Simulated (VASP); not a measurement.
# La2O3 (P-3m1) in VASP: single point with RPBE

Aim: the single point of La2O3 with RPBE.

Everything below comes from runs of VASP 6.6.1. Logs are shortened: lines on timing, memory, paths and dates and some standing lists are left out, and cuts for length are marked.

### Step 1. The cell of the first run

It takes space group P-3m1 (No. 164, trigonal). Conventional cell: a = 3.931 Å, b = 3.931 Å, c = 6.112 Å, α = 90.00°, β = 90.00°, γ = 120.00°. La (site symmetry 3m) has 7 O at 2.36 to 2.72 Å within 3.1 Å. Within 3.2 Å of O (site symmetry 3m) lie 4 La at 2.36 to 2.44 Å and 6 O at 2.89 to 3.14 Å. Within 3.6 Å of O (site symmetry -3m) lie 6 La at 2.72 Å and 6 O at 3.14 Å.

### Step 2. Single point, RPBE

Input file INCAR:

```
PREC = Accurate ; ENCUT = 600
EDIFF = 1E-6 ; ISMEAR = 0
SIGMA = 0.01 ; LREAL = F
LASPH = T ; NELM = 200
ALGO = Normal ; ISIF = 2
LWAVE = F ; LCHARG = F
GGA = RP ; NBANDS = 28
GGA_COMPAT = F ; LMAXMIX = 6
```

Input file KPOINTS:

```
Automatic mesh
0
Gamma
  6 6 4
```

Input file POSCAR:

```
La2O3
1.0
    3.9307780000      0.0000000000      0.0000000000
   -1.9653890000      3.4041536046      0.0000000000
    0.0000000000      0.0000000000      6.1119540000
La O
2 3
Direct
    0.6666666667      0.3333333333      0.7537640000
    0.3333333333      0.6666666667      0.2462360000
    0.6666666667      0.3333333333      0.3541090000
    0.3333333333      0.6666666667      0.6458910000
    0.0000000000      0.0000000000      0.0000000000
```

Potentials or basis: VASP PAW PBE potentials, release 64 (La, O).

Run with:

```
$ cat potpaw_PBE.64/La/POTCAR potpaw_PBE.64/O/POTCAR > POTCAR
$ mpirun -np 1 vasp_std > vasp.out
```

OUTCAR:

```text
PREC = Accurate
   ENCUT = 600
   EDIFF = 1E-6
   ISMEAR = 0
   LREAL = F
   LASPH = T
   NELM = 200
   ISIF = 2
   GGA = RP

 ion  position               nearest neighbor table
   1  0.667  0.333  0.754-   4 2.36   4 2.36   4 2.36   3 2.44   5 2.72   5 2.72   5 2.72
   2  0.333  0.667  0.246-   3 2.36   3 2.36   3 2.36   4 2.44   5 2.72   5 2.72   5 2.72
   3  0.667  0.333  0.354-   2 2.36   2 2.36   2 2.36   1 2.44
   4  0.333  0.667  0.646-   1 2.36   1 2.36   1 2.36   2 2.44
   5  0.000  0.000  0.000-   1 2.72   2 2.72   2 2.72   1 2.72   1 2.72   2 2.72

  LATTYP: Found a hexagonal cell.
 ALAT       =     3.9307780000
 C/A-ratio  =     1.5548967660

  Lattice vectors:

 A1 = (   3.9307780000,   0.0000000000,   0.0000000000)
 A2 = (  -1.9653890000,   3.4041536046,   0.0000000000)
 A3 = (   0.0000000000,   0.0000000000,   6.1119540000)

Analysis of symmetry for initial positions (statically):
=====================================================================
 Subroutine PRICEL returns:
 Original cell was already a primitive cell.

 Routine SETGRP: Setting up the symmetry group for a
 hexagonal supercell.

 Subroutine GETGRP returns: Found 12 space group operations
 (whereof 12 operations were pure point group operations)
 out of a pool of 24 trial point group operations.

The static configuration has the point symmetry D_3d.

Analysis of symmetry for dynamics (positions and initial velocities):
=====================================================================
 Subroutine PRICEL returns:
 Original cell was already a primitive cell.

 Routine SETGRP: Setting up the symmetry group for a
 hexagonal supercell.

 Subroutine GETGRP returns: Found 12 space group operations
 (whereof 12 operations were pure point group operations)
 out of a pool of 24 trial point group operations.

The dynamic configuration has the point symmetry D_3d.

 Subroutine INISYM returns: Found 12 space group operations
 (whereof 12 operations are pure point group operations),
 and found     1 'primitive' translations

----------------------------------------------------------------------------------------

                                     Primitive cell

  volume of cell :      81.7839

  direct lattice vectors                    reciprocal lattice vectors
[... 90 lines left out ...]
   ENCUT  =  600.0 eV  44.10 Ry    6.64 a.u.   7.85  7.85 12.21*2*pi/ulx,y,z
   NELM   =    200;   NELMIN=  2; NELMDL= -5     # of ELM steps
   EDIFF  = 0.1E-05   stopping-criterion for ELM
   LREAL  =      F    real-space projection
   EDIFFG = 0.1E-04   stopping-criterion for IOM
   NSW    =      0    number of steps for IOM
   IBRION =     -1    ionic relax: 0-MD 1-quasi-New 2-CG
   NFREE  =      0    steps in history (QN), initial steepest desc. (CG)
   ISIF   =      2    stress and relaxation
   ISYM   =      2    0-nonsym 1-usesym 2-fastsym
   POTIM  = 0.5000    time-step for ionic-motion
   TEBEG  =    0.0;   TEEND  =   0.0 temperature during run
   PSTRESS=    0.0 pullay stress
   NELECT =      40.0000    total number of electrons
   NUPDOWN=      -1.0000    fix difference up-down
   EMIN   =  10.00;   EMAX   =-10.00  energy-range for DOS
   EFERMI =   0.00;   METHOD = LEGACY
   ISMEAR =     0;   SIGMA  =   0.01  broadening in eV -4-tet -1-fermi 0-gaus
   EFERMI_NEDOS =   21; number of points for ismear=-14 and -15
   IALGO  =     38    algorithm
   IMIX   =      4    mixing-type and parameters
     AMIX     =   0.40;   BMIX     =  1.00
     AMIX_MAG =   1.60;   BMIX_MAG =  1.00
  volume/ion in A,a.u.               =      16.36       110.38
  Fermi-wavevector in a.u.,A,eV,Ry     =   1.289849  2.437461 22.636159  1.663711
  Thomas-Fermi vector in A             =   2.421717
   LORBIT       =      0    0 simple, 1 ext, 2 COOP (PROOUT), +10 PAW based schemes
   GGA     = RP    functional components
   LHFCALC =     F    Hartree Fock is set to
   AEXX    =    0.0000 exact exchange contribution
   IVDW    =     0    specifies the selected vdW correction
   LEPSILON=     F    determine dielectric tensor
   LRPA    =     F    only Hartree local field effects (RPA)
 non-spin polarized calculation
 Gauss-broadening in eV      SIGMA  =   0.01
  energy-cutoff  :      600.00
  volume of cell :       81.78
 maximum number of plane-waves:      2743
   NGX = 15   NGY = 15   NGZ = 25

 number of electron      40.0000000 magnetization

 Free energy of the ion-electron system (eV)
  ---------------------------------------------------
  ext. energy  EPLUGINS =         0.00000000
  ---------------------------------------------------
  free energy    TOTEN  =       -39.86765026 eV

  energy without entropy =      -39.86765026  energy(sigma->0) =      -39.86765026

 E-fermi :   6.2182     XC(G=0): -10.2487

 val. band max:        6.1308547492   @ k =   0.5000   0.0000   0.5000
 cond. band min:      10.0533277050   @ k =   0.5000   0.0000   0.0000
 fundamental gap:      3.9224729558
 Fermi energy:         6.2182213152

 k-point     1 :       0.0000    0.0000    0.0000
  band No.  band energies     occupation
      1     -23.7554      2.00000
      2     -23.5145      2.00000
      3     -10.8932      2.00000
      4      -9.6723      2.00000
      5      -9.2040      2.00000
      6      -7.2138      2.00000
[... 733 lines left out ...]
     27      11.4540      0.00000
     28      11.4854      0.00000

------------------------ aborting loop because EDIFF is reached ----------------------------------------

  FORCE on cell =-STRESS in cart. coord.  units (eV):
  Direction    XX          YY          ZZ          XY          YZ          ZX
  --------------------------------------------------------------------------------------
  -------------------------------------------------------------------------------------
  Total        2.2509690      2.2509690      2.4161992     -0.0000000     -0.0000000     -0.0000000
  in kB       44.0973356     44.0973356     47.3342575     -0.0000000     -0.0000000     -0.0000000
  external PRESSURE =      45.1763096 kB  Pullay stress =       0.0000000 kB

 VOLUME and BASIS-vectors are now :
 -----------------------------------------------------------------------------
  energy-cutoff  :      600.00
  volume of cell :       81.78
      direct lattice vectors                 reciprocal lattice vectors
     3.930778000  0.000000000  0.000000000     0.254402564  0.146879389  0.000000000
    -1.965389000  3.404153605  0.000000000     0.000000000  0.293758777  0.000000000
     0.000000000  0.000000000  6.111954000     0.000000000  0.000000000  0.163613797

 POSITION                                       TOTAL-FORCE (eV/Angst)
 -----------------------------------------------------------------------------------
      1.96539      1.13472      4.60697        -0.000000     -0.000000      0.037677
     -0.00000      2.26944      1.50498        -0.000000      0.000000     -0.037677
      1.96539      1.13472      2.16430         0.000000     -0.000000     -0.022436
     -0.00000      2.26944      3.94766        -0.000000      0.000000      0.022436
      0.00000      0.00000      0.00000         0.000000      0.000000      0.000000
 -----------------------------------------------------------------------------------
    total drift:                               -0.000000      0.000000      0.000000

  FREE ENERGIE OF THE ION-ELECTRON SYSTEM (eV)
  ---------------------------------------------------
  free  energy   TOTEN  =       -39.8676502625 eV

  energy  without entropy=      -39.8676502625  energy(sigma->0) =      -39.86765026
```

OSZICAR:

```text
N       E                     dE             d eps       ncg     rms          rms(c)
DAV:   1     0.499947843262E+03    0.49995E+03   -0.16972E+04  1392   0.244E+03
DAV:   2     0.975498019410E+02   -0.40240E+03   -0.37816E+03  1768   0.364E+02
DAV:   3    -0.301874106619E+02   -0.12774E+03   -0.12380E+03  2160   0.215E+02
DAV:   4    -0.444107337338E+02   -0.14223E+02   -0.14188E+02  2272   0.772E+01
DAV:   5    -0.453519682526E+02   -0.94123E+00   -0.94044E+00  2320   0.206E+01    0.151E+01
DAV:   6    -0.397372248370E+02    0.56147E+01   -0.48874E+01  2160   0.382E+01    0.760E+00
DAV:   7    -0.398106133088E+02   -0.73388E-01   -0.52688E+00  2584   0.209E+01    0.363E+00
DAV:   8    -0.398522775402E+02   -0.41664E-01   -0.59776E-01  2352   0.593E+00    0.126E+00
DAV:   9    -0.398596591544E+02   -0.73816E-02   -0.11580E-01  2464   0.259E+00    0.348E-01
DAV:  10    -0.398644103864E+02   -0.47512E-02   -0.29983E-02  2472   0.105E+00    0.181E-01
DAV:  11    -0.398668204550E+02   -0.24101E-02   -0.87344E-03  2096   0.641E-01    0.129E-01
DAV:  12    -0.398675964387E+02   -0.77598E-03   -0.34792E-03  1856   0.445E-01    0.759E-02
DAV:  13    -0.398676438780E+02   -0.47439E-04   -0.21747E-03  2360   0.297E-01    0.428E-02
DAV:  14    -0.398676604977E+02   -0.16620E-04   -0.88418E-04  2312   0.172E-01    0.333E-02
DAV:  15    -0.398676477960E+02    0.12702E-04   -0.20077E-04  2136   0.943E-02    0.600E-03
DAV:  16    -0.398676525398E+02   -0.47438E-05   -0.53989E-05  2304   0.440E-02    0.116E-02
DAV:  17    -0.398676501342E+02    0.24056E-05   -0.26482E-05  2128   0.303E-02    0.210E-03
DAV:  18    -0.398676502625E+02   -0.12829E-06   -0.17529E-06  1336   0.124E-02
   1 F= -.39867650E+02 E0= -.39867650E+02  d E =-.833388E-37
```

Wall time 89 s (1 thread of Intel Xeon 8481C, shared host); peak memory 0.26 GiB.

What came out:

```
Free energy            : -39.8677 eV
Pressure               : 4.5 GPa
Largest force          : 0.038 eV/Å
Band gap on the k mesh : 3.92 eV (least direct gap 4.09 eV)
```

Forces in eV/Å, atoms in the order of the input:
```
La   0.000  0.000  0.038
La   0.000  0.000 -0.038
O    0.000  0.000 -0.022
O    0.000  0.000  0.022
O    0.000  0.000  0.000
```

Stress tensor (GPa, compression positive):
```
4.41 0.00 0.00
0.00 4.41 0.00
0.00 0.00 4.73
```

Levels at points of the mesh, in eV from the valence-band top:
| k point | band 17 | band 18 | band 19 | band 20 | band 21 | band 22 | band 23 | band 24 |
| --- | --- | --- | --- | --- | --- | --- | --- | --- |
| (0.00, 0.00, 0.00) | -1.63 | -0.38 | -0.38 | -0.11 | 4.40 | 4.61 | 4.61 | 5.22 |
| (0.50, 0.00, 0.00) | -0.73 | -0.67 | -0.42 | -0.30 | 3.92 | 4.72 | 5.11 | 5.18 |
| (0.00, 0.00, 0.50) | -1.00 | -0.76 | -0.28 | -0.28 | 4.70 | 4.72 | 4.72 | 4.97 |
| (0.50, 0.00, 0.50) | -0.96 | -0.69 | -0.38 | 0.00 | 4.42 | 4.67 | 5.01 | 5.15 |

Caveat: the cell stands under pressure; the PAW data sets were made with another functional, which shifts forces and pressure a little; spin-orbit coupling is left out, which moves the levels of the heavy elements.
